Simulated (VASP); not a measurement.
# FeGe (P6/mmm) in VASP: notebook, part 2 of 2

VASP 6.6.1. The steps go on from the part before.

## (4) Single point, r2SCAN, collinear spin, ferromagnetic start

This run uses another cell than the first one, of 14.24 Å³/atom.

POSCAR reads:

```
FeGe
1.0
    4.9300588893      0.0000000000      0.0000000000
   -2.4650294447      4.2695562403      0.0000000000
    0.0000000000      0.0000000000      4.0601361346
Ge Fe
3 3
Direct
    0.6666666667      0.3333333333      0.5000000000
    0.3333333333      0.6666666667      0.5000000000
    0.0000000000      0.0000000000      0.0000000000
    0.0000000000      0.5000000000      0.0000000000
    0.5000000000      0.5000000000      0.0000000000
    0.5000000000      0.0000000000      0.0000000000
```

INCAR.step1 reads:

```
ALGO = Normal ; EDIFF = 1E-4
ENCUT = 520 ; GGA = PE
ISMEAR = -1 ; ISPIN = 2
LASPH = True ; LCHARG = False
LMAXMIX = 4 ; LREAL = False
LWAVE = True ; MAGMOM = 0 0 0 3 3 3
NBANDS = 46 ; NELM = 150
PREC = Accurate ; SIGMA = 0.05
```

INCAR.step2 reads:

```
ALGO = Normal ; EDIFF = 1E-6
ENCUT = 520 ; ISIF = 2
ISMEAR = -1 ; ISPIN = 2
ISTART = 1 ; LASPH = True
LCHARG = False ; LMAXMIX = 4
LMIXTAU = True ; LORBIT = 11
LREAL = False ; LWAVE = False
MAGMOM = 0 0 0 3 3 3 ; METAGGA = R2SCAN
NBANDS = 46 ; NELM = 150
PREC = Accurate ; SIGMA = 0.05
```

KPOINTS reads:

```
k-points
0
Gamma
  6 6 7
```

Potentials or basis: VASP PAW PBE potentials, release 64 (Ge_d, Fe).

Command:

```bash
cat potpaw_PBE.64/Ge_d/POTCAR potpaw_PBE.64/Fe/POTCAR > POTCAR
cp INCAR.step1 INCAR
mpirun -np 1 vasp_std > vasp.out
cp INCAR.step2 INCAR
mpirun -np 1 vasp_std > vasp.out
```

OUTCAR:

```text
EDIFF = 1E-6
   ENCUT = 520
   ISIF = 2
   ISMEAR = -1
   ISPIN = 2
   ISTART = 1
   LASPH = True
   LORBIT = 11
   LREAL = False
   METAGGA = R2SCAN
   NELM = 150
   PREC = Accurate

 ion  position               nearest neighbor table
   1  0.667  0.333  0.500-   4 2.48   4 2.48   6 2.48   6 2.48   5 2.48   5 2.48   2 2.85   2 2.85
                             2 2.85
   2  0.333  0.667  0.500-   4 2.48   4 2.48   6 2.48   6 2.48   5 2.48   5 2.48   1 2.85   1 2.85
                             1 2.85
   3  0.000  0.000  0.000-   5 2.47   5 2.47   6 2.47   6 2.47   4 2.47   4 2.47
   4  0.000  0.500  0.000-   6 2.47   6 2.47   5 2.47   5 2.47   3 2.47   3 2.47   2 2.48   2 2.48
                             1 2.48   1 2.48
   5  0.500  0.500  0.000-   3 2.47   3 2.47   4 2.47   4 2.47   6 2.47   6 2.47   2 2.48   2 2.48
                             1 2.48   1 2.48
   6  0.500  0.000  0.000-   4 2.47   4 2.47   3 2.47   3 2.47   5 2.47   5 2.47   2 2.48   2 2.48
                             1 2.48   1 2.48

  LATTYP: Found a hexagonal cell.
 ALAT       =     4.9300588893
 C/A-ratio  =     0.8235471879

  Lattice vectors:

 A1 = (   4.9300588893,   0.0000000000,   0.0000000000)
 A2 = (  -2.4650294447,   4.2695562403,   0.0000000000)
 A3 = (   0.0000000000,   0.0000000000,   4.0601361346)

Analysis of symmetry for initial positions (statically):
=====================================================================
 Subroutine PRICEL returns:
 Original cell was already a primitive cell.

 Routine SETGRP: Setting up the symmetry group for a
 hexagonal supercell.

 Subroutine GETGRP returns: Found 24 space group operations
 (whereof 24 operations were pure point group operations)
 out of a pool of 24 trial point group operations.

The static configuration has the point symmetry D_6h.

Analysis of symmetry for dynamics (positions and initial velocities):
=====================================================================
 Subroutine PRICEL returns:
 Original cell was already a primitive cell.

 Routine SETGRP: Setting up the symmetry group for a
 hexagonal supercell.

[... 188 lines left out ...]
      4     -18.4189      1.00000
      5     -18.4189      1.00000
      6     -18.4001      1.00000
[... 1141 lines left out ...]
     44      15.2798      0.00000
     45      16.1861      0.00000

 [... further k-points ...]

 spin component 2

 k-point     1 :       0.0000    0.0000    0.0000
  band No.  band energies     occupation
      1     -18.4864      1.00000
      2     -18.4551      1.00000
      3     -18.4551      1.00000
      4     -18.4306      1.00000
      5     -18.4306      1.00000
      6     -18.4051      1.00000
[... 1141 lines left out ...]
     44      15.8057      0.00000
     45      16.7018      0.00000

 [... further k-points ...]

 [bands above 45 left out]

------------------------ aborting loop because EDIFF is reached ----------------------------------------

  FORCE on cell =-STRESS in cart. coord.  units (eV):
  Direction    XX          YY          ZZ          XY          YZ          ZX
  --------------------------------------------------------------------------------------
  -------------------------------------------------------------------------------------
  Total        2.2923249      2.2923249      1.8842882     -0.0000000     -0.0000000     -0.0000000
  in kB       42.9745467     42.9745467     35.3250243     -0.0000000     -0.0000000     -0.0000000
  external PRESSURE =      40.4247059 kB  Pullay stress =       0.0000000 kB

 VOLUME and BASIS-vectors are now :
 -----------------------------------------------------------------------------
  energy-cutoff  :      520.00
  volume of cell :       85.46
      direct lattice vectors                 reciprocal lattice vectors
     4.930058889  0.000000000  0.000000000     0.202837334  0.117108189  0.000000000
    -2.465029445  4.269556240  0.000000000     0.000000000  0.234216378  0.000000000
     0.000000000  0.000000000  4.060136135     0.000000000  0.000000000  0.246297160

 POSITION                                       TOTAL-FORCE (eV/Angst)
 -----------------------------------------------------------------------------------
      2.46503      1.42319      2.03007         0.000000      0.000000      0.000000
     -0.00000      2.84637      2.03007        -0.000000     -0.000000     -0.000000
      0.00000      0.00000      0.00000         0.000000      0.000000     -0.000000
     -1.23251      2.13478      0.00000         0.000000      0.000000     -0.000000
      1.23251      2.13478      0.00000         0.000000      0.000000     -0.000000
      2.46503      0.00000      0.00000         0.000000      0.000000     -0.000000
 -----------------------------------------------------------------------------------
    total drift:                               -0.000000      0.000000     -0.000000

  FREE ENERGIE OF THE ION-ELECTRON SYSTEM (eV)
  ---------------------------------------------------
  free  energy   TOTEN  =       -84.7015746246 eV

  energy  without entropy=      -84.6756855957  energy(sigma->0) =      -84.68863011

 total charge

# of ion       s       p       d       tot
------------------------------------------
    1        1.107   1.237  10.083  12.427
    2        1.107   1.237  10.083  12.427
    3        1.139   1.205  10.055  12.400
    4        0.451   0.616   6.372   7.440
    5        0.451   0.616   6.372   7.440
    6        0.451   0.616   6.372   7.440
--------------------------------------------------
tot          4.707   5.529  49.339  59.575

 magnetization (x)

# of ion       s       p       d       tot
------------------------------------------
    1       -0.002  -0.082  -0.004  -0.088
    2       -0.002  -0.082  -0.004  -0.088
    3        0.007  -0.134   0.001  -0.125
    4        0.009  -0.006   2.228   2.230
    5        0.009  -0.006   2.228   2.230
    6        0.009  -0.006   2.228   2.230
--------------------------------------------------
tot          0.030  -0.317   6.676   6.389
```

Run time: 13 min. Hardware: 1 thread of AMD EPYC 9R45 (Zen 5), shared host; peak memory 0.33 GiB.

Results:

```
Free energy                                           : -84.7016 eV
Pressure                                              : 4.0 GPa
Net moment                                            : 6.27 μB per cell
Site moments                                          : Ge -0.09, -0.12 (each value once); Fe +2.23 μB
Valence electrons inside the program's atomic spheres : Ge 12.43, 12.40 (each value once); Fe 7.44
```

Caveat: the cell stands under pressure; the PAW data sets were made with another functional, which shifts forces and pressure a little.

## (5) Single point, PBEsol

This run uses another cell than the first one, of 14.84 Å³/atom.

INCAR reads:

```
ALGO     = Normal         # electronic algorithm
EDIFF    = 1E-6           # SCF threshold, eV
ENCUT    = 520            # plane-wave cutoff, eV
GGA      = PS             # functional
ISIF     = 2              # what is computed and relaxed
ISMEAR   = -1             # smearing method
LASPH    = True           # aspherical terms in the spheres
LCHARG   = False          # write CHGCAR
LREAL    = False          # projectors in reciprocal space
LWAVE    = False          # write WAVECAR
NBANDS   = 42             # bands
NELM     = 80             # most SCF steps
PREC     = Accurate       # precision mode
SIGMA    = 0.05           # smearing width, eV
```

KPOINTS is that of step 4.

POSCAR, as its differences from that of step 4:

```diff
@@ -2,5 +2,5 @@
 1.0
-    4.9300588893      0.0000000000      0.0000000000
-   -2.4650294447      4.2695562403      0.0000000000
-    0.0000000000      0.0000000000      4.0601361346
+    4.9976023358      0.0000000000      0.0000000000
+   -2.4988011679      4.3280505808      0.0000000000
+    0.0000000000      0.0000000000      4.1157613500
 Ge Fe
```

Command:

```bash
cat potpaw_PBE.64/Ge_d/POTCAR potpaw_PBE.64/Fe/POTCAR > POTCAR
mpirun -np 1 vasp_std > vasp.out
```

Run time: 2.8 min. Hardware: 1 thread of Intel Xeon 8259CL, shared host; peak memory 0.25 GiB.

Results (log left out):

* Free energy: -41.8800 eV
* Pressure: -12.8 GPa
* Band gap on the k mesh: zero (bands 33 and 34 overlap by 0.52 eV)

Stress tensor (GPa, compression positive):
```
-10.33   0.00   0.00
  0.00 -10.33   0.00
  0.00   0.00 -17.86
```

Levels at points of the mesh, in eV from the Fermi level:
```tsv
k point	band 28	band 29	band 30	band 31	band 32	band 33	band 34	band 35	band 36	band 37
(0.00, 0.00, 0.00)	-1.67	-1.67	-0.21	-0.21	-0.01	0.05	0.05	0.73	1.18	2.05
(0.50, 0.00, 0.00)	-1.53	-1.05	-0.75	-0.65	-0.13	0.03	1.26	1.39	1.42	2.05
```

Caveat: the cell stands under tension; the PAW data sets were made with another functional, which shifts forces and pressure a little; the run has no spin polarisation. Spin polarisation is off, so any magnetic state and its effect on volume and gap are missing.

## (6) Single point, PBEsol, collinear spin, ferromagnetic start

This run uses another cell than the first one, of 14.84 Å³/atom.

INCAR reads:

```
ALGO = Normal
EDIFF = 1E-7
ENCUT = 520
GGA = PS
ISIF = 2
ISMEAR = -1
ISPIN = 2
LASPH = True
LCHARG = False
LMAXMIX = 4
LORBIT = 11
LREAL = False
LWAVE = False
MAGMOM = 0 0 0 4.5 4.5 4.5
NBANDS = 46
NELM = 150
PREC = Accurate
SIGMA = 0.05
```

KPOINTS is that of step 5.

POSCAR is that of step 5.

Potentials or basis: VASP PAW PBE potentials, release 64 (Ge_d, Fe).

Command:

```bash
cat potpaw_PBE.64/Ge_d/POTCAR potpaw_PBE.64/Fe/POTCAR > POTCAR
mpirun -np 1 vasp_std > vasp.out
```

It took 7.8 min on 1 thread of Intel Xeon 8259CL, shared host; peak memory 0.35 GiB.

Results (log left out):

```
Free energy                                           : -42.5781 eV
Pressure                                              : -10.0 GPa
Net moment                                            : 4.26 μB per cell
Site moments                                          : Ge -0.06, -0.09 (each value once); Fe +1.50 μB
Valence electrons inside the program's atomic spheres : Ge 12.36, 12.32 (each value once); Fe 7.37
```

Stress tensor (GPa, compression positive):
```
 -9.80   0.00   0.00
  0.00  -9.80   0.00
  0.00   0.00 -10.53
```

Levels at points of the mesh, in eV from the Fermi level:
Spin up:
```
           k point  band 31  band 32  band 33  band 34  band 35  band 36  band 37  band 38  band 39  band 40
(0.00, 0.00, 0.00)    -1.47    -1.26    -1.21    -1.21    -0.25     0.18     1.20     1.20     2.73     3.04
(0.50, 0.00, 0.00)    -1.74    -1.30    -1.22     0.43     0.45     0.89     1.38     1.66     2.90     3.52
```
Spin down:
```csv
k point,band 29,band 30,band 31,band 32,band 33,band 34
"(0.00, 0.00, 0.00)",-1.40,0.25,0.25,0.40,0.52,0.52
"(0.50, 0.00, 0.00)",-0.76,-0.38,-0.33,0.22,0.49,1.39
```

Caveat: the cell stands under tension; the PAW data sets were made with another functional, which shifts forces and pressure a little.

## (7) Summary

| level | spin | cell | gap on the mesh (eV) | pressure (GPa) | moment (μB) |
| --- | --- | --- | --- | --- | --- |
| PBEsol | collinear, ferromagnetic start | a = 4.719, b = 4.719, c = 3.759 Å, angles 90.0, 90.0, 120.0°, 6 atoms | none | 30.5 | 3.13 |
| PBEsol | collinear, ferromagnetic start | a = 4.770, b = 4.770, c = 3.812 Å, angles 90.0, 90.0, 120.0°, 6 atoms | none | 20.3 | 3.20 |
| r2SCAN | collinear, ferromagnetic start | a = 4.930, b = 4.930, c = 4.060 Å, angles 90.0, 90.0, 120.0°, 6 atoms | none | 4.0 | 6.27 |
| PBEsol | off | a = 4.998, b = 4.998, c = 4.116 Å, angles 90.0, 90.0, 120.0°, 6 atoms | none | -12.8 | - |
| PBEsol | collinear, ferromagnetic start | a = 4.998, b = 4.998, c = 4.116 Å, angles 90.0, 90.0, 120.0°, 6 atoms | none | -10.0 | 4.26 |

Alike in all rows: task single point; potentials or basis VASP PAW PBE potentials, release 64 (Ge_d, Fe); k mesh 6 × 6 × 7; cutoff (eV) 520; smearing fermi-dirac 0.05 eV.

Caveats: the PAW data sets were made with another functional, which shifts forces and pressure a little; the cell stands under pressure (at least some runs); the cell stands under tension (at least some runs).

Absolute energies hang on the potentials; compare differences alone.
